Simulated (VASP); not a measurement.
# AcS (P4/nmm) in VASP: further runs

Runs on AcS. Level: PBE. Tasks: single point.

All numbers are computed with VASP 6.6.1; they aren't measurements. Logs are shortened: lines on timing, memory, paths and dates and some standing lists are left out, and cuts for length are marked.

## Step 1: The cell of the first run

It takes space group P4/nmm (No. 129, tetragonal). Conventional cell: a = 5.206 Å, b = 5.206 Å, c = 6.560 Å, α = 90.00°, β = 90.00°, γ = 90.00°. Within 4.0 Å of Ac (site symmetry 4mm) lie 4 S at 3.03 Å. S (site symmetry -4m2) has 4 Ac at 3.03 Å and 4 S at 3.68 Å within 4.0 Å.

## Step 2: Single point, PBE

File INCAR:

```
SYSTEM = AcS
PREC     = Accurate       ! precision mode
ENCUT    = 520            ! plane-wave cutoff, eV
EDIFF    = 1E-6           ! SCF threshold, eV
ISMEAR   = 0              ! smearing method
SIGMA    = 0.05           ! smearing width, eV
LREAL    = .FALSE.        ! projectors in reciprocal space
LASPH    = .TRUE.         ! aspherical terms in the spheres
NELM     = 60             ! most SCF steps
ALGO     = Fast           ! electronic algorithm
ISIF     = 2              ! what is computed and relaxed
LWAVE    = .FALSE.        ! write WAVECAR
LCHARG   = .TRUE.         ! write CHGCAR
GGA      = PE             ! functional
LELF     = .TRUE.         ! ELF
LVHAR    = .TRUE.       
NBANDS   = 25             ! bands
```

File KPOINTS:

```
regular mesh
0
G
  4 4 4
  0 0 0
```

File POSCAR:

```
AcS
1.0
    5.2059332406      0.0000000000      0.0000000000
    0.0000000000      5.2059332406      0.0000000000
    0.0000000000      0.0000000000      6.5599092184
Ac S
2 2
Direct
    0.5000000000      0.0000000000      0.2368000000
    0.0000000000      0.5000000000      0.7632000000
    0.0000000000      0.0000000000      0.0000000000
    0.5000000000      0.5000000000      0.0000000000
```

Potentials or basis: VASP PAW PBE potentials, release 64 (Ac, S).

The run is started by

```sh
> cat potpaw_PBE.64/Ac/POTCAR potpaw_PBE.64/S/POTCAR > POTCAR
> mpirun -np 1 vasp_std > vasp.out
```

OUTCAR:

```text
SYSTEM = AcS
   PREC = Accurate
   ENCUT = 520
   EDIFF = 1E-6
   ISMEAR = 0
   LREAL = .FALSE.
   LASPH = .TRUE.
   NELM = 60
   ISIF = 2
   GGA = PE

 ion  position               nearest neighbor table
   1  0.500  0.000  0.237-   3 3.03   4 3.03   4 3.03   3 3.03
   2  0.000  0.500  0.763-   3 3.03   4 3.03   3 3.03   4 3.03
   3  0.000  0.000  0.000-   1 3.03   2 3.03   2 3.03   1 3.03
   4  0.500  0.500  0.000-   1 3.03   2 3.03   1 3.03   2 3.03

  LATTYP: Found a simple tetragonal cell.
 ALAT       =     5.2059332406
 C/A-ratio  =     1.2600832387

  Lattice vectors:

 A1 = (   5.2059332406,   0.0000000000,   0.0000000000)
 A2 = (   0.0000000000,   5.2059332406,   0.0000000000)
 A3 = (   0.0000000000,   0.0000000000,   6.5599092184)

Analysis of symmetry for initial positions (statically):
=====================================================================
 Subroutine PRICEL returns:
 Original cell was already a primitive cell.

 Routine SETGRP: Setting up the symmetry group for a
 simple tetragonal supercell.

 Subroutine GETGRP returns: Found 16 space group operations
 (whereof  8 operations were pure point group operations)
 out of a pool of 16 trial point group operations.

The static configuration has the point symmetry D_2d.
 The point group associated with its full space group is D_4h.

Analysis of symmetry for dynamics (positions and initial velocities):
=====================================================================
 Subroutine PRICEL returns:
 Original cell was already a primitive cell.

 Routine SETGRP: Setting up the symmetry group for a
 simple tetragonal supercell.

 Subroutine GETGRP returns: Found 16 space group operations
 (whereof  8 operations were pure point group operations)
 out of a pool of 16 trial point group operations.

The dynamic configuration has the point symmetry D_2d.
 The point group associated with its full space group is D_4h.

 Subroutine INISYM returns: Found 16 space group operations
 (whereof  8 operations are pure point group operations),
 and found     1 'primitive' translations

----------------------------------------------------------------------------------------

                                     Primitive cell

  volume of cell :     177.7850

  direct lattice vectors                    reciprocal lattice vectors
     5.205933241  0.000000000  0.000000000     0.192088518  0.000000000  0.000000000
     0.000000000  5.205933241  0.000000000     0.000000000  0.192088518  0.000000000
     0.000000000  0.000000000  6.559909218     0.000000000  0.000000000  0.152441134

  length of vectors
     5.205933241  5.205933241  6.559909218     0.192088518  0.192088518  0.152441134

  position of ions in fractional coordinates (direct lattice)
     0.500000000  0.000000000  0.236800000
     0.000000000  0.500000000  0.763200000
     0.000000000  0.000000000  0.000000000
     0.500000000  0.500000000  0.000000000

  ion indices of the primitive-cell ions
   primitive index   ion index
                 1           1
                 2           2
                 3           3
                 4           4

----------------------------------------------------------------------------------------

 KPOINTS: regular mesh

Automatic generation of k-mesh.
 Grid dimensions read from file:
 generate k-points for:    4    4    4

 Generating k-lattice:

  Cartesian coordinates                     Fractional coordinates (reciprocal lattice)
     0.048022129  0.000000000  0.000000000     0.250000000  0.000000000  0.000000000
     0.000000000  0.048022129  0.000000000     0.000000000  0.250000000  0.000000000
     0.000000000  0.000000000  0.038110283     0.000000000  0.000000000  0.250000000

  Length of vectors
     0.048022129  0.048022129  0.038110283

  Shift w.r.t. Gamma in fractional coordinates (k-lattice)
     0.000000000  0.000000000  0.000000000

 Subroutine IBZKPT returns following result:
 ===========================================

 Found     18 irreducible k-points:

 Following reciprocal coordinates:
            Coordinates               Weight
  0.000000  0.000000  0.000000      1.000000
  0.250000  0.000000  0.000000      4.000000
  0.500000  0.000000  0.000000      2.000000
  0.250000  0.250000  0.000000      4.000000
  0.500000  0.250000  0.000000      4.000000
  0.500000  0.500000  0.000000      1.000000
[... 10 lines left out ...]
  0.500000  0.250000  0.500000      4.000000
  0.500000  0.500000  0.500000      1.000000
   k-points           NKPTS =     18   k-points in BZ     NKDIM =     18   number of bands    NBANDS=     25
   number of dos      NEDOS =    301   number of ions     NIONS =      4
   total plane-waves  NPLWV =  80000
   dimension x,y,z NGX =    40 NGY =   40 NGZ =   50
   dimension x,y,z NGXF=    80 NGYF=   80 NGZF=  100
   ions per type =               2   2
   NGX,Y,Z   is equivalent  to a cutoff of  12.77, 12.77, 12.67 a.u.
   NGXF,Y,Z  is equivalent  to a cutoff of  25.55, 25.55, 25.34 a.u.
 SYSTEM =  AcS
   PREC   = accura    normal or accurate (medium, high low for compatibility)
   ISTART =      0    job   : 0-new  1-cont  2-samecut
   ICHARG =      2    charge: 1-file 2-atom 10-const
   ISPIN  =      1    spin polarized calculation?
   LNONCOLLINEAR =      F non collinear calculations
   LSORBIT =      F    spin-orbit coupling
   LASPH  =      T    aspherical Exc in radial PAW
   ENCUT  =  520.0 eV  38.22 Ry    6.18 a.u.   9.68  9.68 12.20*2*pi/ulx,y,z
   NELM   =     60;   NELMIN=  2; NELMDL= -5     # of ELM steps
   EDIFF  = 0.1E-05   stopping-criterion for ELM
   LREAL  =      F    real-space projection
   EDIFFG = 0.1E-04   stopping-criterion for IOM
   NSW    =      0    number of steps for IOM
   IBRION =     -1    ionic relax: 0-MD 1-quasi-New 2-CG
   NFREE  =      0    steps in history (QN), initial steepest desc. (CG)
   ISIF   =      2    stress and relaxation
   ISYM   =      2    0-nonsym 1-usesym 2-fastsym
   POTIM  = 0.5000    time-step for ionic-motion
   TEBEG  =    0.0;   TEEND  =   0.0 temperature during run
   PSTRESS=    0.0 pullay stress
   NELECT =      34.0000    total number of electrons
   NUPDOWN=      -1.0000    fix difference up-down
   EMIN   =  10.00;   EMAX   =-10.00  energy-range for DOS
   EFERMI =   0.00;   METHOD = LEGACY
   ISMEAR =     0;   SIGMA  =   0.05  broadening in eV -4-tet -1-fermi 0-gaus
   EFERMI_NEDOS =   21; number of points for ismear=-14 and -15
   IALGO  =     68    algorithm
   IMIX   =      4    mixing-type and parameters
     AMIX     =   0.40;   BMIX     =  1.00
     AMIX_MAG =   1.60;   BMIX_MAG =  1.00
  volume/ion in A,a.u.               =      44.45       299.94
  Fermi-wavevector in a.u.,A,eV,Ry     =   0.943198  1.782385 12.104044  0.889622
  Thomas-Fermi vector in A             =   2.070882
   LORBIT       =      0    0 simple, 1 ext, 2 COOP (PROOUT), +10 PAW based schemes
   GGA     = PE    functional components
   LHFCALC =     F    Hartree Fock is set to
   AEXX    =    0.0000 exact exchange contribution
   IVDW    =     0    specifies the selected vdW correction
   LEPSILON=     F    determine dielectric tensor
   LRPA    =     F    only Hartree local field effects (RPA)
 non-spin polarized calculation
 RMM-DIIS sequential band-by-band and
 Gauss-broadening in eV      SIGMA  =   0.05
  energy-cutoff  :      520.00
  volume of cell :      177.78
 maximum number of plane-waves:      4828
 NGX is ok and might be reduce to    40
   NGX = 19   NGY = 19   NGZ = 25

 number of electron      34.0000000 magnetization

 Free energy of the ion-electron system (eV)
  ---------------------------------------------------
  ext. energy  EPLUGINS =         0.00000000
  ---------------------------------------------------
  free energy    TOTEN  =       -22.12392723 eV

  energy without entropy =      -22.11009512  energy(sigma->0) =      -22.11701117

 E-fermi :   3.7630     XC(G=0):  -7.9121

 val. band max:        3.7555092785   @ k =   0.5000   0.2500   0.2500
 cond. band min:       3.7694629628   @ k =   0.5000   0.2500   0.0000
 fundamental gap:      0.0139536843
 Fermi energy:         3.7630214814

 k-point     1 :       0.0000    0.0000    0.0000
  band No.  band energies     occupation
      1     -32.5392      2.00000
      2     -32.5312      2.00000
      3     -12.5309      2.00000
      4     -12.2652      2.00000
      5     -12.2652      2.00000
      6     -12.1574      2.00000
[... 17 lines left out ...]
     24       6.9219      0.00000
     25       7.1384      0.00000

 k-point     2 :       0.2500    0.0000    0.0000
  band No.  band energies     occupation
      1     -32.5375      2.00000
      2     -32.5319      2.00000
      3     -12.5208      2.00000
      4     -12.3650      2.00000
      5     -12.2470      2.00000
      6     -12.2059      2.00000
[... 17 lines left out ...]
     24       6.9544      0.00000
     25       7.5779      0.00000

 k-point     3 :       0.5000    0.0000    0.0000
  band No.  band energies     occupation
      1     -32.5342      2.00000
      2     -32.5342      2.00000
      3     -12.4912      2.00000
      4     -12.4912      2.00000
      5     -12.2103      2.00000
      6     -12.2103      2.00000
[... 17 lines left out ...]
     24       6.9061      0.00000
     25       7.5320      0.00000

 k-point     4 :       0.2500    0.2500    0.0000
  band No.  band energies     occupation
      1     -32.5362      2.00000
      2     -32.5322      2.00000
      3     -12.5346      2.00000
      4     -12.4424      2.00000
      5     -12.2456      2.00000
      6     -12.2368      2.00000
[... 17 lines left out ...]
     24       6.8365      0.00000
     25       7.1871      0.00000
[... 309 lines left out ...]
 k-point    16 :       0.2500    0.2500    0.5000
  band No.  band energies     occupation
      1     -32.5352      2.00000
      2     -32.5332      2.00000
      3     -12.5528      2.00000
      4     -12.4132      2.00000
      5     -12.2902      2.00000
      6     -12.2102      2.00000
[... 17 lines left out ...]
     24       6.6499      0.00000
     25       6.8748      0.00000

 k-point    17 :       0.5000    0.2500    0.5000
  band No.  band energies     occupation
      1     -32.5338      2.00000
      2     -32.5338      2.00000
      3     -12.5412      2.00000
      4     -12.5412      2.00000
      5     -12.2474      2.00000
      6     -12.2474      2.00000
[... 17 lines left out ...]
     24       6.6020      0.00000
     25       6.8894      0.00000

 k-point    18 :       0.5000    0.5000    0.5000
  band No.  band energies     occupation
      1     -32.5333      2.00000
      2     -32.5333      2.00000
      3     -12.5685      2.00000
      4     -12.5685      2.00000
      5     -12.2372      2.00000
      6     -12.2372      2.00000
[... 17 lines left out ...]
     24       6.1889      0.00000
     25       7.7431      0.00000

------------------------ aborting loop because EDIFF is reached ----------------------------------------

  FORCE on cell =-STRESS in cart. coord.  units (eV):
  Direction    XX          YY          ZZ          XY          YZ          ZX
  --------------------------------------------------------------------------------------
  -------------------------------------------------------------------------------------
  Total       -4.2140491     -4.2140491     -2.8789426      0.0000000      0.0000000     -0.0000000
  in kB      -37.9765191    -37.9765191    -25.9446951      0.0000000      0.0000000     -0.0000000
  external PRESSURE =     -33.9659111 kB  Pullay stress =       0.0000000 kB

 VOLUME and BASIS-vectors are now :
 -----------------------------------------------------------------------------
  energy-cutoff  :      520.00
  volume of cell :      177.78
      direct lattice vectors                 reciprocal lattice vectors
     5.205933241  0.000000000  0.000000000     0.192088518  0.000000000  0.000000000
     0.000000000  5.205933241  0.000000000     0.000000000  0.192088518  0.000000000
     0.000000000  0.000000000  6.559909218     0.000000000  0.000000000  0.152441134

 POSITION                                       TOTAL-FORCE (eV/Angst)
 -----------------------------------------------------------------------------------
      2.60297      0.00000      1.55339         0.000000      0.000000     -1.310500
      0.00000      2.60297      5.00652         0.000000     -0.000000      1.310500
      0.00000      0.00000      0.00000         0.000000     -0.000000      0.000000
      2.60297      2.60297      0.00000         0.000000      0.000000      0.000000
 -----------------------------------------------------------------------------------
    total drift:                                0.000000      0.000000     -0.000000

  FREE ENERGIE OF THE ION-ELECTRON SYSTEM (eV)
  ---------------------------------------------------
  free  energy   TOTEN  =       -22.1239272270 eV

  energy  without entropy=      -22.1100951150  energy(sigma->0) =      -22.11701117
```

It took 7.1 min on 1 thread of Intel Xeon Platinum 8488C (Sapphire Rapids), shared host; peak memory 0.32 GiB.

What came out:

```yaml
Free_energy: -22.1239 eV
Pressure: -3.4 GPa
Largest_force: 1.310 eV/Å
Band_gap_on_the_k_mesh: zero (bands 17 and 18 overlap by 0.55 eV)
```

Forces on the atoms (eV/Å):
```
Ac   0.000  0.000 -1.310
Ac   0.000  0.000  1.310
S    0.000  0.000  0.000
S    0.000  0.000  0.000
```

Caveat: the cell stands under tension; spin-orbit coupling is left out, which moves the levels of the heavy elements; forces of over 1 eV/Å act on the atoms, so gaps and moduli don't describe the material at rest.

## Step 3: Single point, PBE

This run uses another cell than the first one, of 42.97 Å³/atom.

File INCAR:

```
SYSTEM = AcS
PREC     = Accurate       ! precision mode
ENCUT    = 520            ! plane-wave cutoff, eV
EDIFF    = 1E-6           ! SCF threshold, eV
ISMEAR   = 0              ! smearing method
SIGMA    = 0.05           ! smearing width, eV
LREAL    = .False.        ! projectors in reciprocal space
LASPH    = .True.         ! aspherical terms in the spheres
NELM     = 100            ! most SCF steps
ALGO     = Fast           ! electronic algorithm
ISIF     = 2              ! what is computed and relaxed
LWAVE    = .False.        ! write WAVECAR
LCHARG   = .False.        ! write CHGCAR
GGA      = PE             ! functional
NBANDS   = 25             ! bands
```

File KPOINTS:

```
regular mesh
0
Gamma
  8 8 6
  0 0 0
```

File POSCAR:

```
AcS
1.0
    5.0755795354      0.0000000000      0.0000000000
    0.0000000000      5.0755795354      0.0000000000
    0.0000000000      0.0000000000      6.6716955552
Ac S
2 2
Direct
    0.5000000000      0.0000000000      0.2163509079
    0.0000000000      0.5000000000      0.7836490921
    0.0000000000      0.0000000000      0.0000000000
    0.5000000000      0.5000000000      0.0000000000
```

Potentials or basis: VASP PAW PBE potentials, release 64 (Ac, S).

The run is started by

```sh
> cat potpaw_PBE.64/Ac/POTCAR potpaw_PBE.64/S/POTCAR > POTCAR
> mpirun -np 1 vasp_std > vasp.out
```

Wall time 21 min (1 thread of Intel Xeon Platinum 8488C (Sapphire Rapids), shared host); peak memory 0.45 GiB.

Results (log left out):

- Free energy: -22.4110 eV
- Pressure: -0.1 GPa
- Largest force: 0.011 eV/Å
- Band gap on the k mesh: zero (bands 17 and 18 overlap by 0.70 eV)

Forces on the atoms (eV/Å):
```
Ac   0.000  0.000 -0.011
Ac   0.000  0.000  0.011
S    0.000  0.000  0.000
S    0.000  0.000  0.000
```

Levels at points of the mesh, in eV from the Fermi level:
```
           k point  band 15  band 16  band 17  band 18  band 19  band 20
(0.00, 0.00, 0.00)    -2.72    -2.72    -1.33     0.91     1.45     1.59
(0.50, 0.00, 0.00)    -3.64    -3.64    -0.42    -0.42     1.72     1.72
(0.50, 0.50, 0.00)    -3.01    -3.01     0.15     0.15     0.57     0.57
(0.00, 0.00, 0.50)    -2.78    -2.78    -0.55     0.92     0.99     2.45
(0.50, 0.00, 0.50)    -3.67    -3.67     0.11     0.11     1.83     1.83
(0.50, 0.50, 0.50)    -3.01    -3.01     0.28     0.28     0.35     0.35
```

Caveat: spin-orbit coupling is left out, which moves the levels of the heavy elements.
